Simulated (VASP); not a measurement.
# Si3Sn2 (P6_3/mmc) in VASP: a series of runs

The runs below take Si3Sn2 through single point, relaxation of cell and atoms, with PBE.

Everything below comes from runs of VASP 6.6.1. Logs are shortened: lines on timing, memory, paths and dates and some standing lists are left out, and cuts for length are marked.

### Step 1. The cell of the first run

The structure is hexagonal, space group P6_3/mmc (No. 194). Conventional cell: a = 3.071 Å, b = 3.071 Å, c = 24.903 Å, α = 90.00°, β = 90.00°, γ = 120.00°. Within 4.0 Å of Si (site symmetry -6m2) lie 12 Si at 3.06 to 3.07 Å. Si (site symmetry 3m) has 3 Sn at 3.06 Å and 9 Si at 3.06 to 3.07 Å within 4.0 Å. Within 4.0 Å of Sn (site symmetry 3m) lie 3 Si at 3.06 Å and 9 Sn at 3.06 to 3.07 Å.

### Step 2. Single point, PBE

Contents of INCAR:

```
SYSTEM = Si3Sn2
PREC = Accurate
ENCUT = 520
EDIFF = 1E-6
ISMEAR = 0
SIGMA = 0.1
LREAL = .False.
LASPH = .True.
NELM = 80
ALGO = Normal
ISIF = 2
LWAVE = .False.
LCHARG = .False.
GGA = PE
NBANDS = 51
```

Contents of KPOINTS:

```
regular mesh
0
Gamma
  6 6 1
  0 0 0
```

Contents of POSCAR:

```
Si3Sn2
1.0
    3.0714875300      0.0000000000      0.0000000000
   -1.5357437600      2.6599862300      0.0000000000
    0.0000000000      0.0000000000     24.9032476700
Si Sn
6 4
Direct
    0.6666666700      0.3333333300      0.7500000000
    0.6666666700      0.3333333300      0.1500000000
    0.6666666700      0.3333333300      0.3500000000
    0.3333333300      0.6666666700      0.6500000000
    0.3333333300      0.6666666700      0.8500000000
    0.3333333300      0.6666666700      0.2500000000
    0.6666666700      0.3333333300      0.9500000000
    0.6666666700      0.3333333300      0.5500000000
    0.3333333300      0.6666666700      0.0500000000
    0.3333333300      0.6666666700      0.4500000000
```

Potentials or basis: VASP PAW PBE potentials, release 64 (Si, Sn_d).

Started as:

```sh
cat potpaw_PBE.64/Si/POTCAR potpaw_PBE.64/Sn_d/POTCAR > POTCAR
mpirun -np 1 vasp_std > vasp.out
```

OUTCAR:

```text
SYSTEM = Si3Sn2
   PREC = Accurate
   ENCUT = 520
   EDIFF = 1E-6
   ISMEAR = 0
   LREAL = .False.
   LASPH = .True.
   NELM = 80
   ISIF = 2
   GGA = PE

 ion  position               nearest neighbor table
   1  0.667  0.333  0.750-   4 3.06   5 3.06   4 3.06   5 3.06   4 3.06   5 3.06
   2  0.667  0.333  0.150-   6 3.06   9 3.06   6 3.06   9 3.06   6 3.06   9 3.06
   3  0.667  0.333  0.350-   6 3.06  10 3.06   6 3.06  10 3.06   6 3.06  10 3.06
   4  0.333  0.667  0.650-   1 3.06   8 3.06   1 3.06   8 3.06   1 3.06   8 3.06
   5  0.333  0.667  0.850-   1 3.06   7 3.06   1 3.06   7 3.06   1 3.06   7 3.06
   6  0.333  0.667  0.250-   2 3.06   3 3.06   2 3.06   3 3.06   2 3.06   3 3.06
   7  0.667  0.333  0.950-   9 3.06   5 3.06   9 3.06   5 3.06   9 3.06   5 3.06
   8  0.667  0.333  0.550-  10 3.06   4 3.06  10 3.06   4 3.06  10 3.06   4 3.06
   9  0.333  0.667  0.050-   7 3.06   2 3.06   7 3.06   2 3.06   7 3.06   2 3.06
  10  0.333  0.667  0.450-   8 3.06   3 3.06   8 3.06   3 3.06   8 3.06   3 3.06

  LATTYP: Found a hexagonal cell.
 ALAT       =     3.0714875300
 C/A-ratio  =     8.1078784878

  Lattice vectors:

 A1 = (   3.0714875300,   0.0000000000,   0.0000000000)
 A2 = (  -1.5357437600,   2.6599862300,   0.0000000000)
 A3 = (   0.0000000000,   0.0000000000,  24.9032476700)

Analysis of symmetry for initial positions (statically):
=====================================================================
 Subroutine PRICEL returns:
 Original cell was already a primitive cell.

 Routine SETGRP: Setting up the symmetry group for a
 hexagonal supercell.

 Subroutine GETGRP returns: Found 24 space group operations
 (whereof 12 operations were pure point group operations)
 out of a pool of 24 trial point group operations.

The static configuration has the point symmetry D_3d.
 The point group associated with its full space group is D_6h.

Analysis of symmetry for dynamics (positions and initial velocities):
=====================================================================
 Subroutine PRICEL returns:
 Original cell was already a primitive cell.

 Routine SETGRP: Setting up the symmetry group for a
 hexagonal supercell.

 Subroutine GETGRP returns: Found 24 space group operations
 (whereof 12 operations were pure point group operations)
 out of a pool of 24 trial point group operations.

The dynamic configuration has the point symmetry D_3d.
 The point group associated with its full space group is D_6h.

 Subroutine INISYM returns: Found 24 space group operations
 (whereof 12 operations are pure point group operations),
 and found     1 'primitive' translations

----------------------------------------------------------------------------------------

                                     Primitive cell

  volume of cell :     203.4624

  direct lattice vectors                    reciprocal lattice vectors
     3.071487530  0.000000000  0.000000000     0.325575146  0.187970897  0.000000000
    -1.535743760  2.659986230  0.000000000     0.000000000  0.375941796  0.000000000
     0.000000000  0.000000000 24.903247670     0.000000000  0.000000000  0.040155405

  length of vectors
     3.071487530  3.071487529 24.903247670     0.375941796  0.375941796  0.040155405

  position of ions in fractional coordinates (direct lattice)
     0.666666670  0.333333330  0.750000000
     0.666666670  0.333333330  0.150000000
     0.666666670  0.333333330  0.350000000
     0.333333330  0.666666670  0.650000000
     0.333333330  0.666666670  0.850000000
     0.333333330  0.666666670  0.250000000
     0.666666670  0.333333330  0.950000000
     0.666666670  0.333333330  0.550000000
     0.333333330  0.666666670  0.050000000
     0.333333330  0.666666670  0.450000000

  ion indices of the primitive-cell ions
   primitive index   ion index
                 1           1
                 2           2
                 3           3
                 4           4
                 5           5
                 6           6
                 7           7
                 8           8
                 9           9
                10          10

----------------------------------------------------------------------------------------

 KPOINTS: regular mesh

Automatic generation of k-mesh.
 Grid dimensions read from file:
 generate k-points for:    6    6    1

 Generating k-lattice:

  Cartesian coordinates                     Fractional coordinates (reciprocal lattice)
     0.054262524  0.031328483  0.000000000     0.166666667  0.000000000  0.000000000
     0.000000000  0.062656966  0.000000000     0.000000000  0.166666667  0.000000000
     0.000000000  0.000000000  0.040155405     0.000000000  0.000000000  1.000000000

  Length of vectors
     0.062656966  0.062656966  0.040155405

  Shift w.r.t. Gamma in fractional coordinates (k-lattice)
     0.000000000  0.000000000  0.000000000

 Subroutine IBZKPT returns following result:
 ===========================================

 Found      7 irreducible k-points:

 Following reciprocal coordinates:
            Coordinates               Weight
  0.000000  0.000000  0.000000      1.000000
  0.166667 -0.000000  0.000000      6.000000
  0.333333 -0.000000  0.000000      6.000000
  0.500000 -0.000000  0.000000      3.000000
  0.166667  0.166667  0.000000      6.000000
  0.333333  0.166667  0.000000     12.000000
  0.333333  0.333333  0.000000      2.000000
   k-points           NKPTS =      7   k-points in BZ     NKDIM =      7   number of bands    NBANDS=     51
   number of dos      NEDOS =    301   number of ions     NIONS =     10
   total plane-waves  NPLWV = 110592
   dimension x,y,z NGX =    24 NGY =   24 NGZ =  192
   dimension x,y,z NGXF=    48 NGYF=   48 NGZF=  384
   ions per type =               6   4
   NGX,Y,Z   is equivalent  to a cutoff of  12.99, 12.99, 12.82 a.u.
   NGXF,Y,Z  is equivalent  to a cutoff of  25.98, 25.98, 25.63 a.u.
 SYSTEM =  Si3Sn2
   PREC   = accura    normal or accurate (medium, high low for compatibility)
   ISTART =      0    job   : 0-new  1-cont  2-samecut
   ICHARG =      2    charge: 1-file 2-atom 10-const
   ISPIN  =      1    spin polarized calculation?
   LNONCOLLINEAR =      F non collinear calculations
   LSORBIT =      F    spin-orbit coupling
   LASPH  =      T    aspherical Exc in radial PAW
   ENCUT  =  520.0 eV  38.22 Ry    6.18 a.u.   5.71  5.71 46.30*2*pi/ulx,y,z
   NELM   =     80;   NELMIN=  2; NELMDL= -5     # of ELM steps
   EDIFF  = 0.1E-05   stopping-criterion for ELM
   LREAL  =      F    real-space projection
   EDIFFG = 0.1E-04   stopping-criterion for IOM
   NSW    =      0    number of steps for IOM
   IBRION =     -1    ionic relax: 0-MD 1-quasi-New 2-CG
   NFREE  =      0    steps in history (QN), initial steepest desc. (CG)
   ISIF   =      2    stress and relaxation
   ISYM   =      2    0-nonsym 1-usesym 2-fastsym
   POTIM  = 0.5000    time-step for ionic-motion
   TEBEG  =    0.0;   TEEND  =   0.0 temperature during run
   PSTRESS=    0.0 pullay stress
   NELECT =      80.0000    total number of electrons
   NUPDOWN=      -1.0000    fix difference up-down
   EMIN   =  10.00;   EMAX   =-10.00  energy-range for DOS
   EFERMI =   0.00;   METHOD = LEGACY
   ISMEAR =     0;   SIGMA  =   0.10  broadening in eV -4-tet -1-fermi 0-gaus
   EFERMI_NEDOS =   21; number of points for ismear=-14 and -15
   IALGO  =     38    algorithm
   IMIX   =      4    mixing-type and parameters
     AMIX     =   0.40;   BMIX     =  1.00
     AMIX_MAG =   1.60;   BMIX_MAG =  1.00
  volume/ion in A,a.u.               =      20.35       137.30
  Fermi-wavevector in a.u.,A,eV,Ry     =   1.199343  2.266430 19.570946  1.438424
  Thomas-Fermi vector in A             =   2.335208
   LORBIT       =      0    0 simple, 1 ext, 2 COOP (PROOUT), +10 PAW based schemes
   GGA     = PE    functional components
   LHFCALC =     F    Hartree Fock is set to
   AEXX    =    0.0000 exact exchange contribution
   IVDW    =     0    specifies the selected vdW correction
   LEPSILON=     F    determine dielectric tensor
   LRPA    =     F    only Hartree local field effects (RPA)
 non-spin polarized calculation
 Gauss-broadening in eV      SIGMA  =   0.10
  energy-cutoff  :      520.00
  volume of cell :      203.46
 maximum number of plane-waves:      5508
 NGX is ok and might be reduce to    24

 number of electron      79.9999978 magnetization

 Free energy of the ion-electron system (eV)
  ---------------------------------------------------
  ext. energy  EPLUGINS =         0.00000000
  ---------------------------------------------------
  free energy    TOTEN  =       -40.52226434 eV

  energy without entropy =      -40.45843791  energy(sigma->0) =      -40.49035112

 E-fermi :   8.5970     XC(G=0): -10.6396

 val. band max:        8.5699557178   @ k =   0.3333   0.1667   0.0000
 cond. band min:       8.6111229130   @ k =   0.3333   0.1667   0.0000
 fundamental gap:      0.0411671953
 Fermi energy:         8.5970156973

 k-point     1 :       0.0000    0.0000    0.0000
  band No.  band energies     occupation
      1     -13.3226      2.00000
      2     -13.3226      2.00000
      3     -13.2958      2.00000
      4     -13.2958      2.00000
      5     -13.2760      2.00000
      6     -13.2760      2.00000
[... 43 lines left out ...]
     50      15.5562      0.00000
     51      15.5562      0.00000

 k-point     2 :       0.1667   -0.0000    0.0000
  band No.  band energies     occupation
      1     -13.3440      2.00000
      2     -13.3440      2.00000
      3     -13.2902      2.00000
      4     -13.2902      2.00000
      5     -13.2640      2.00000
      6     -13.2639      2.00000
[... 262 lines left out ...]
 k-point     7 :       0.3333    0.3333    0.0000
  band No.  band energies     occupation
      1     -13.3083      2.00000
      2     -13.3083      2.00000
      3     -13.2636      2.00000
      4     -13.2636      2.00000
      5     -13.2636      2.00000
      6     -13.2636      2.00000
[... 43 lines left out ...]
     50       9.0681      0.00000
     51       9.2209      0.00000

------------------------ aborting loop because EDIFF is reached ----------------------------------------

  FORCE on cell =-STRESS in cart. coord.  units (eV):
  Direction    XX          YY          ZZ          XY          YZ          ZX
  --------------------------------------------------------------------------------------
  -------------------------------------------------------------------------------------
  Total        6.1512410      6.1512410     -3.6354909      0.0000000      0.0000000      0.0000000
  in kB       48.4383334     48.4383334    -28.6279013      0.0000001      0.0000000      0.0000000
  external PRESSURE =      22.7495885 kB  Pullay stress =       0.0000000 kB

 VOLUME and BASIS-vectors are now :
 -----------------------------------------------------------------------------
  energy-cutoff  :      520.00
  volume of cell :      203.46
      direct lattice vectors                 reciprocal lattice vectors
     3.071487530  0.000000000  0.000000000     0.325575146  0.187970897  0.000000000
    -1.535743760  2.659986230  0.000000000     0.000000000  0.375941796  0.000000000
     0.000000000  0.000000000 24.903247670     0.000000000  0.000000000  0.040155405

 POSITION                                       TOTAL-FORCE (eV/Angst)
 -----------------------------------------------------------------------------------
      1.53574      0.88666     18.67744        -0.000000      0.000000     -0.000000
      1.53574      0.88666      3.73549         0.000000      0.000000      0.869548
      1.53574      0.88666      8.71614        -0.000000     -0.000000     -0.869548
     -0.00000      1.77332     16.18711         0.000000     -0.000000      0.869548
     -0.00000      1.77332     21.16776        -0.000000     -0.000000     -0.869548
     -0.00000      1.77332      6.22581         0.000000     -0.000000     -0.000000
      1.53574      0.88666     23.65809        -0.000000     -0.000000     -1.632790
      1.53574      0.88666     13.69679        -0.000000     -0.000000      1.632790
     -0.00000      1.77332      1.24516        -0.000000      0.000000      1.632790
     -0.00000      1.77332     11.20646         0.000000      0.000000     -1.632790
 -----------------------------------------------------------------------------------
    total drift:                                0.000001     -0.000001      0.000004

  FREE ENERGIE OF THE ION-ELECTRON SYSTEM (eV)
  ---------------------------------------------------
  free  energy   TOTEN  =       -40.5222643363 eV

  energy  without entropy=      -40.4584379065  energy(sigma->0) =      -40.49035112
```

Wall time 58 s (1 thread of Intel Xeon 6975P-C (Granite Rapids), shared host); peak memory 0.34 GiB.

Results:

| Quantity | Value |
| --- | --- |
| Free energy | -40.5223 eV |
| Pressure | 2.3 GPa |
| Largest force | 1.633 eV/Å |
| Band gap on the k mesh | zero (bands 40 and 41 overlap by 7.75 eV) |

Forces in eV/Å, atoms in the order of the input:
```
Si   0.000  0.000  0.000
Si   0.000  0.000  0.870
Si   0.000  0.000 -0.870
Si   0.000  0.000  0.870
Si   0.000  0.000 -0.870
Si   0.000  0.000  0.000
Sn   0.000  0.000 -1.633
Sn   0.000  0.000  1.633
Sn   0.000  0.000  1.633
Sn   0.000  0.000 -1.633
```

Levels at points of the mesh, in eV from the Fermi level:
```csv
k point,band 36,band 37,band 38,band 39,band 40,band 41,band 42,band 43,band 44,band 45
"(0.00, 0.00, 0.00)",2.93,2.93,5.82,5.82,5.84,5.84,6.11,6.29,6.29,6.34
"(0.50, 0.00, 0.00)",-3.44,-2.73,-2.64,-1.95,-1.49,-1.11,0.85,0.96,0.97,2.19
```

Caveat: the k points lie up to 0.39 Å⁻¹ apart, too coarse for converged energies and pressures of a metal; spin-orbit coupling is left out, which moves the levels of the heavy elements; forces of over 1 eV/Å act on the atoms, so gaps and moduli don't describe the material at rest.

### Step 3. Single point, PBE

This run uses another cell than the first one, of 21.52 Å³/atom.

Contents of INCAR:

```
SYSTEM = Si3Sn2
ALGO     = Normal         ! electronic algorithm
EDIFF    = 1E-6           ! SCF threshold, eV
ENCUT    = 520            ! plane-wave cutoff, eV
GGA      = PE             ! functional
ISIF     = 2              ! what is computed and relaxed
ISMEAR   = 0              ! smearing method
LASPH    = .TRUE.         ! aspherical terms in the spheres
LCHARG   = .FALSE.        ! write CHGCAR
LREAL    = .FALSE.        ! projectors in reciprocal space
LWAVE    = .FALSE.        ! write WAVECAR
NBANDS   = 51             ! bands
NELM     = 100            ! most SCF steps
PREC     = Accurate       ! precision mode
SIGMA    = 0.1            ! smearing width, eV
```

Contents of KPOINTS:

```
k-points
0
G
  6 6 1
  0 0 0
```

Contents of POSCAR:

```
Si3Sn2
1.0
    3.5405039891     -0.0000000033      0.0000000000
   -1.7702519917      3.0661663985      0.0000000000
    0.0000000000      0.0000000000     19.8223702560
Si Sn
6 4
Direct
    0.6666666667      0.3333333333      0.7500000000
    0.6666666667      0.3333333333      0.1801332203
    0.6666666667      0.3333333333      0.3198667797
    0.3333333333      0.6666666667      0.6801332203
    0.3333333333      0.6666666667      0.8198667797
    0.3333333333      0.6666666667      0.2500000000
    0.6666666667      0.3333333333      0.9322278599
    0.6666666667      0.3333333333      0.5677721401
    0.3333333333      0.6666666667      0.0677721401
    0.3333333333      0.6666666667      0.4322278599
```

Potentials or basis: VASP PAW PBE potentials, release 64 (Si, Sn_d).

Started as:

```sh
cat potpaw_PBE.64/Si/POTCAR potpaw_PBE.64/Sn_d/POTCAR > POTCAR
mpirun -np 1 vasp_std > vasp.out
```

Wall time 60 s (1 thread of Intel Xeon 6975P-C (Granite Rapids), shared host); peak memory 0.34 GiB.

The run converged. Its results:

| Item | Value |
| --- | --- |
| Free energy | -44.7064 eV |
| Pressure | 0.1 GPa |
| Largest force | 0.038 eV/Å |
| Band gap on the k mesh | zero (bands 40 and 41 overlap by 3.95 eV) |

Forces on the atoms (eV/Å):
```
Si   0.000  0.000  0.000
Si   0.000  0.000  0.038
Si   0.000  0.000 -0.038
Si   0.000  0.000  0.038
Si   0.000  0.000 -0.038
Si   0.000  0.000  0.000
Sn   0.000  0.000  0.013
Sn   0.000  0.000 -0.013
Sn   0.000  0.000 -0.013
Sn   0.000  0.000  0.013
```

Stress tensor (GPa, compression positive):
```
 0.24  0.00  0.00
 0.00  0.24  0.00
 0.00  0.00 -0.22
```

Levels at points of the mesh, in eV from the Fermi level:
```tsv
k point	band 37	band 38	band 39	band 40	band 41	band 42	band 43	band 44
(0.00, 0.00, 0.00)	2.11	2.52	2.69	2.78	2.78	2.87	2.87	3.34
(0.50, 0.00, 0.00)	-2.32	-2.02	-1.44	-0.21	0.29	0.47	0.61	0.72
```

Caveat: spin-orbit coupling is left out, which moves the levels of the heavy elements.

(Continued in part 2 of 2.)

The gap in the log of VASP goes by the Fermi energy; the results here count the filled bands.